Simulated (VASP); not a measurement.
Sc3NbO2: relaxation of shape and atoms at fixed volume with PBE

Crystal: Sc3NbO2.

```
CELL_PARAMETERS angstrom
3.00542 0.00000 0.00000
-1.50271 2.60277 0.00000
0.00000 0.00000 9.77025
ATOMIC_POSITIONS crystal
Sc 0.66667 0.33333 0.23702
Sc 0.33333 0.66667 0.76298
Sc 0.00000 0.00000 0.50000
Nb 0.00000 0.00000 0.00000
O 0.66667 0.33333 0.62590
O 0.33333 0.66667 0.37410
```

```yaml
Program: VASP 6.6.1
Task: relaxation of shape and atoms at fixed volume
Functional: PBE
Potentials_or_basis: VASP PAW PBE potentials, release 64 (Sc_sv, Nb_sv, O)
Cutoff: 600 eV
k_mesh: 12 × 12 × 4
Occupations: gaussian, width 0.1 eV
Spin: no spin polarisation
Dipole_correction: no
Further_INCAR_settings: ALGO = Normal; EDIFF = 1e-06; IBRION = 2; EDIFFG = -0.01; NSW = 50; ISIF = 4
```

```
Energy gained by relaxing    : 0.7 meV/atom
Ionic steps                  : 4
Pressure after relaxing      : 22.5 GPa
Largest force after relaxing : 0.006 eV/Å
Band gap on the k mesh       : zero (bands 29 and 30 overlap by 0.77 eV)
```

Forces in eV/Å, atoms in the order of the input:
```
Sc   0.000  0.000 -0.002
Sc   0.000  0.000  0.002
Sc   0.000  0.000  0.000
Nb   0.000  0.000  0.000
O    0.000  0.000  0.006
O    0.000  0.000 -0.006
```

Step by step:
| step | energy change (eV) | largest force (eV/Å) | pressure (GPa) | volume (Å³) |
| --- | --- | --- | --- | --- |
| 1 | 0.0000 | 0.1442 | 22.90 | 76.43 |
| 2 | -0.0029 | 0.0791 | 22.74 | 76.43 |
| 3 | -0.0042 | 0.0112 | 22.57 | 76.43 |
| 4 | -0.0042 | 0.0060 | 22.54 | 76.43 |

Final structure:
```yaml
crystal:
  lattice:
    - [3.00293, 0.00000, 0.00000]
    - [-1.50146, 2.60061, 0.00000]
    - [0.00000, 0.00000, 9.78645]
  atoms:
    - { symbol: Sc, position: [0.66667, 0.33333, 0.23545] }
    - { symbol: Sc, position: [0.33333, 0.66667, 0.76455] }
    - { symbol: Sc, position: [0.00000, 0.00000, 0.50000] }
    - { symbol: Nb, position: [0.00000, 0.00000, 0.00000] }
    - { symbol: O, position: [0.66667, 0.33333, 0.62733] }
    - { symbol: O, position: [0.33333, 0.66667, 0.37267] }
```

Levels at points of the mesh, in eV from the Fermi level:
| k point | band 27 | band 28 | band 29 | band 30 | band 31 | band 32 |
| --- | --- | --- | --- | --- | --- | --- |
| (0.00, 0.00, 0.00) | -1.05 | 0.35 | 0.35 | 0.62 | 0.94 | 0.94 |
| (0.50, 0.00, 0.00) | -1.97 | -0.72 | -0.55 | 0.34 | 0.98 | 1.53 |
| (0.00, 0.00, 0.50) | -1.64 | 0.39 | 0.39 | 0.56 | 0.95 | 0.95 |
| (0.50, 0.00, 0.50) | -2.00 | -1.37 | 0.19 | 0.67 | 0.93 | 1.03 |

Wall time 9.3 min on 1 thread of Intel(R) Xeon(R) 6975P-C (Granite Rapids), on a shared host, peak memory 0.35 GiB.
